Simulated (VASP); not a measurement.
# P (Pm-3m) in VASP: notebook, part 2 of 4

VASP 6.6.1.

## 3. Single point, PBEsol+D3(BJ)

This run uses another cell than the first one, of 12.67 Å³/atom.

The input, INCAR:

```
SYSTEM = P
ALGO = Normal
EDIFF = 1E-6
ENCUT = 500
GGA = PS
GGA_COMPAT = .FALSE.
ISIF = 2
ISMEAR = 0
IVDW = 12
LASPH = .TRUE.
LCHARG = .FALSE.
LREAL = .FALSE.
LWAVE = .FALSE.
NBANDS = 8
NELM = 120
PREC = Accurate
SIGMA = 0.1
```

The input, KPOINTS:

```
k-points
0
G
  18 18 18
  0 0 0
```

The input, POSCAR:

```
P
1.0
    2.3311665686      0.0000000000      0.0000000000
    0.0000000000      2.3311665686      0.0000000000
    0.0000000000      0.0000000000      2.3311665686
P
1
Direct
    0.0000000000      0.0000000000      0.0000000000
```

Potentials or basis: VASP PAW PBE potentials, release 64 (P).

Command:

```bash
> cat potpaw_PBE.64/P/POTCAR > POTCAR
> mpirun -np 1 vasp_std > vasp.out
```

OUTCAR:

```text
SYSTEM = P
   EDIFF = 1E-6
   ENCUT = 500
   GGA = PS
   ISIF = 2
   ISMEAR = 0
   IVDW = 12
   LASPH = .TRUE.
   LREAL = .FALSE.
   NELM = 120
   PREC = Accurate
 IVDW          = 12

 ion  position               nearest neighbor table
   1  0.000  0.000  0.000-

  LATTYP: Found a simple cubic cell.
 ALAT       =     2.3311665686

  Lattice vectors:

 A1 = (   2.3311665686,   0.0000000000,   0.0000000000)
 A2 = (   0.0000000000,   2.3311665686,   0.0000000000)
 A3 = (   0.0000000000,   0.0000000000,   2.3311665686)

Analysis of symmetry for initial positions (statically):
=====================================================================
 Subroutine PRICEL returns:
 Original cell was already a primitive cell.

 Routine SETGRP: Setting up the symmetry group for a
 simple cubic supercell.

 Subroutine GETGRP returns: Found 48 space group operations
 (whereof 48 operations were pure point group operations)
 out of a pool of 48 trial point group operations.

The static configuration has the point symmetry O_h .

Analysis of symmetry for dynamics (positions and initial velocities):
=====================================================================
 Subroutine PRICEL returns:
 Original cell was already a primitive cell.

 Routine SETGRP: Setting up the symmetry group for a
 simple cubic supercell.

 Subroutine GETGRP returns: Found 48 space group operations
 (whereof 48 operations were pure point group operations)
 out of a pool of 48 trial point group operations.

The dynamic configuration has the point symmetry O_h .

 Subroutine INISYM returns: Found 48 space group operations
 (whereof 48 operations are pure point group operations),
 and found     1 'primitive' translations

----------------------------------------------------------------------------------------

                                     Primitive cell

  volume of cell :      12.6683

  direct lattice vectors                    reciprocal lattice vectors
     2.331166569  0.000000000  0.000000000     0.428969776  0.000000000  0.000000000
     0.000000000  2.331166569  0.000000000     0.000000000  0.428969776  0.000000000
     0.000000000  0.000000000  2.331166569     0.000000000  0.000000000  0.428969776

  length of vectors
     2.331166569  2.331166569  2.331166569     0.428969776  0.428969776  0.428969776

  position of ions in fractional coordinates (direct lattice)
     0.000000000  0.000000000  0.000000000

  ion indices of the primitive-cell ions
   primitive index   ion index
                 1           1

----------------------------------------------------------------------------------------

 KPOINTS: k-points

Automatic generation of k-mesh.
 Grid dimensions read from file:
 generate k-points for:   18   18   18

 Generating k-lattice:

  Cartesian coordinates                     Fractional coordinates (reciprocal lattice)
     0.023831654  0.000000000  0.000000000     0.055555556  0.000000000  0.000000000
     0.000000000  0.023831654  0.000000000     0.000000000  0.055555556  0.000000000
     0.000000000  0.000000000  0.023831654     0.000000000  0.000000000  0.055555556

  Length of vectors
     0.023831654  0.023831654  0.023831654

  Shift w.r.t. Gamma in fractional coordinates (k-lattice)
     0.000000000  0.000000000  0.000000000

 Subroutine IBZKPT returns following result:
 ===========================================

 Found    220 irreducible k-points:

 Following reciprocal coordinates:
            Coordinates               Weight
  0.000000  0.000000  0.000000      1.000000
  0.055556  0.000000  0.000000      6.000000
  0.111111  0.000000  0.000000      6.000000
  0.166667  0.000000  0.000000      6.000000
  0.222222  0.000000  0.000000      6.000000
  0.277778  0.000000  0.000000      6.000000
[... 16 lines left out ...]
  0.277778  0.111111  0.000000     24.000000
  0.333333  0.111111  0.000000     24.000000
 [... further k-points ...]
   k-points           NKPTS =    220   k-points in BZ     NKDIM =    220   number of bands    NBANDS=      8
   number of dos      NEDOS =    301   number of ions     NIONS =      1
   total plane-waves  NPLWV =   5832
   dimension x,y,z NGX =    18 NGY =   18 NGZ =   18
   dimension x,y,z NGXF=    36 NGYF=   36 NGZF=   36
   ions per type =               1
   NGX,Y,Z   is equivalent  to a cutoff of  12.84, 12.84, 12.84 a.u.
   NGXF,Y,Z  is equivalent  to a cutoff of  25.67, 25.67, 25.67 a.u.
 SYSTEM =  P
   PREC   = accura    normal or accurate (medium, high low for compatibility)
   ISTART =      0    job   : 0-new  1-cont  2-samecut
   ICHARG =      2    charge: 1-file 2-atom 10-const
   ISPIN  =      1    spin polarized calculation?
   LNONCOLLINEAR =      F non collinear calculations
   LSORBIT =      F    spin-orbit coupling
   LASPH  =      T    aspherical Exc in radial PAW
   ENCUT  =  500.0 eV  36.75 Ry    6.06 a.u.   4.25  4.25  4.25*2*pi/ulx,y,z
   NELM   =    120;   NELMIN=  2; NELMDL= -5     # of ELM steps
   EDIFF  = 0.1E-05   stopping-criterion for ELM
   LREAL  =      F    real-space projection
   EDIFFG = 0.1E-04   stopping-criterion for IOM
   NSW    =      0    number of steps for IOM
   IBRION =     -1    ionic relax: 0-MD 1-quasi-New 2-CG
   NFREE  =      0    steps in history (QN), initial steepest desc. (CG)
   ISIF   =      2    stress and relaxation
   ISYM   =      2    0-nonsym 1-usesym 2-fastsym
   POTIM  = 0.5000    time-step for ionic-motion
   TEBEG  =    0.0;   TEEND  =   0.0 temperature during run
   PSTRESS=    0.0 pullay stress
   NELECT =       5.0000    total number of electrons
   NUPDOWN=      -1.0000    fix difference up-down
   EMIN   =  10.00;   EMAX   =-10.00  energy-range for DOS
   EFERMI =   0.00;   METHOD = LEGACY
   ISMEAR =     0;   SIGMA  =   0.10  broadening in eV -4-tet -1-fermi 0-gaus
   EFERMI_NEDOS =   21; number of points for ismear=-14 and -15
   IALGO  =     38    algorithm
   IMIX   =      4    mixing-type and parameters
     AMIX     =   0.40;   BMIX     =  1.00
     AMIX_MAG =   1.60;   BMIX_MAG =  1.00
  volume/ion in A,a.u.               =      12.67        85.49
  Fermi-wavevector in a.u.,A,eV,Ry     =   1.200858  2.269292 19.620405  1.442059
  Thomas-Fermi vector in A             =   2.336682
   LORBIT       =      0    0 simple, 1 ext, 2 COOP (PROOUT), +10 PAW based schemes
   GGA     = PS    functional components
   LHFCALC =     F    Hartree Fock is set to
   AEXX    =    0.0000 exact exchange contribution
   IVDW    =    12    specifies the selected vdW correction
   LEPSILON=     F    determine dielectric tensor
   LRPA    =     F    only Hartree local field effects (RPA)
 non-spin polarized calculation
 Gauss-broadening in eV      SIGMA  =   0.10
  energy-cutoff  :      500.00
  volume of cell :       12.67
 maximum number of plane-waves:       341
 NGX is ok and might be reduce to    18

 number of electron       5.0000002 magnetization

 Free energy of the ion-electron system (eV)
  ---------------------------------------------------
  ext. energy  EPLUGINS =         0.00000000
  ---------------------------------------------------
  free energy    TOTEN  =        -5.68649587 eV

  energy without entropy =       -5.68502031  energy(sigma->0) =       -5.68575809

 E-fermi :  11.6137     XC(G=0): -11.9877

 val. band max:       11.6066687915   @ k =   0.4444   0.2778   0.1667
 cond. band min:      11.6652765312   @ k =   0.5000   0.5000   0.0000
 fundamental gap:      0.0586077397
 Fermi energy:        11.6137011920

 k-point     1 :       0.0000    0.0000    0.0000
  band No.  band energies     occupation
      1      -6.3276      2.00000
      2      17.4958      0.00000
      3      17.4958      0.00000
      4      17.4958      0.00000
      5      18.3237      0.00000
      6      18.3237      0.00000
      7      27.5160      0.00000
      8      38.1412      0.00000
[... 243 lines left out ...]
 k-point    24 :       0.3333    0.1111    0.0000
  band No.  band energies     occupation
      1      -3.2539      2.00000
      2       5.6286      2.00000
      3      15.8486      0.00000
      4      19.8685      0.00000
      5      22.8059      0.00000
      6      25.8571      0.00000
      7      29.2148      0.00000
      8      29.4810      0.00000

 [... further k-points ...]

------------------------ aborting loop because EDIFF is reached ----------------------------------------

 Edisp (eV)   -0.44857

 E8    (eV) :    -0.2663

  FORCE on cell =-STRESS in cart. coord.  units (eV):
  Direction    XX          YY          ZZ          XY          YZ          ZX
  --------------------------------------------------------------------------------------
  -------------------------------------------------------------------------------------
  Total       0.99687     0.99687     0.99687    -0.00000     0.00000     0.00000
  in kB     126.07467   126.07467   126.07467    -0.00000     0.00000     0.00000
  external pressure =      126.07 kB  Pullay stress =        0.00 kB

 VOLUME and BASIS-vectors are now :
 -----------------------------------------------------------------------------
  energy-cutoff  :      500.00
  volume of cell :       12.67
      direct lattice vectors                 reciprocal lattice vectors
     2.331166569  0.000000000  0.000000000     0.428969776  0.000000000  0.000000000
     0.000000000  2.331166569  0.000000000     0.000000000  0.428969776  0.000000000
     0.000000000  0.000000000  2.331166569     0.000000000  0.000000000  0.428969776

 POSITION                                       TOTAL-FORCE (eV/Angst)
 -----------------------------------------------------------------------------------
      0.00000      0.00000      0.00000         0.000000      0.000000      0.000000
 -----------------------------------------------------------------------------------
    total drift:                               -0.000000      0.000000      0.000000

  FREE ENERGIE OF THE ION-ELECTRON SYSTEM (eV)
  ---------------------------------------------------
  free  energy   TOTEN  =        -6.1350658734 eV

  energy  without entropy=       -6.1335903095  energy(sigma->0) =       -6.13432809
```

OSZICAR:

```text
N       E                     dE             d eps       ncg     rms          rms(c)
DAV:   1    -0.655765026461E+00   -0.65577E+00   -0.21455E+03  3752   0.439E+02
DAV:   2    -0.566847958529E+01   -0.50127E+01   -0.48411E+01  5024   0.473E+01
DAV:   3    -0.570612997276E+01   -0.37650E-01   -0.37633E-01  3976   0.454E+00
DAV:   4    -0.570617423736E+01   -0.44265E-04   -0.44264E-04  5632   0.166E-01
DAV:   5    -0.570617427757E+01   -0.40202E-07   -0.40101E-07  3920   0.258E-03    0.582E+00
DAV:   6    -0.569346613529E+01    0.12708E-01   -0.20286E-03  4176   0.269E-01    0.346E+00
DAV:   7    -0.568647660164E+01    0.69895E-02   -0.37653E-03  3712   0.410E-01    0.821E-02
DAV:   8    -0.568649335311E+01   -0.16751E-04   -0.56172E-05  4576   0.665E-02    0.210E-02
DAV:   9    -0.568649567777E+01   -0.23247E-05   -0.33952E-06  4496   0.139E-02    0.388E-03
DAV:  10    -0.568649587092E+01   -0.19315E-06   -0.35703E-07  2536   0.329E-03
   1 F= -.61350659E+01 E0= -.61343281E+01  d E =-.147556E-02
```

stdout:

```text
POSCAR found type information on POSCAR P
 POSCAR found :  1 types and       1 ions
 scaLAPACK will be used
 -----------------------------------------------------------------------------
|                                                                             |
|                                                                             |
|     You enforced a specific xc type in the INCAR file but a different       |
|     I HOPE YOU KNOW WHAT YOU ARE DOING!                                     |
|                                                                             |
 -----------------------------------------------------------------------------

 LDA part: xc-table for (Slater+PW92), standard interpolation
 POSCAR, INCAR and KPOINTS ok, starting setup
 FFT: planning ... GRIDC
 FFT: planning ... GRID_SOFT
 FFT: planning ... GRID
 WAVECAR not read
 entering main loop
```

It took 7.6 s on 1 thread of Intel Xeon (Emerald Rapids), shared host; peak memory 0.13 GiB.

Results:

| Item | Value |
| --- | --- |
| Free energy | -6.1351 eV |
| Pressure | 12.6 GPa |
| Band gap on the k mesh | zero (an odd number of electrons rules out a gap without spin polarisation) |
| Dispersion energy per atom | -0.449 eV |

Caveat: the cell stands under pressure; the PAW data sets were made with another functional, which shifts forces and pressure a little; an odd number of electrons without spin polarisation forces a metal; a magnetic or distorted state may lie lower.

(Continued in part 3 of 4.)

The gap in the log of VASP goes by the Fermi energy; the results here count the filled bands.